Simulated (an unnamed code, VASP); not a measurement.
# Two plane-wave programs on P

```xyz
1
Lattice="0.0000 1.9382 1.9382 1.9382 0.0000 1.9382 1.9382 1.9382 0.0000" Properties=species:S:1:pos:R:3 pbc="T T T"
P     0.0000    0.0000    0.0000
```

Alike in both runs: functional PBE; k mesh 20 × 20 × 20; occupations fermi-dirac, width 0.05 eV; no spin polarisation.

The unnamed code relaxed the structure, and its values are those at the end. VASP's run is a single point on that final structure, the one shown.

|  | VASP | unnamed code |
| --- | --- | --- |
| version | VASP 6.6.1 | unnamed code |
| potentials or method | VASP PAW PBE potentials, release 64 (P) | PAW with the unnamed code's earlier generated frozen-core files (soft_1), scalar-relativistic |
| plane-wave cutoff (eV) | 500 | 420 |
| valence electrons in the cell | 5 | 5 |

The unnamed code gave:

```
pressure (GPa) : 0.0
```

Question: What did VASP give for the same quantities?

Answer: Pressure (GPa): -0.2.

With one functional, cell and mesh, what is left measures potentials, basis and numerics.

Time and hardware:

- unnamed code: 9.2 s of wall time on 1 thread of an Arm Neoverse V2, started by `dft run input.yaml --threads 1 --pin off --max-ram 2048MiB --backend cpu --events-out ev --progress --plain --runs-dir out`.

Each run was timed once on a host shared with other jobs, which can slow it. The unnamed code's time covers its whole relaxation, of 8 steps. The unnamed code was a development build. These times show the scale of the cost.
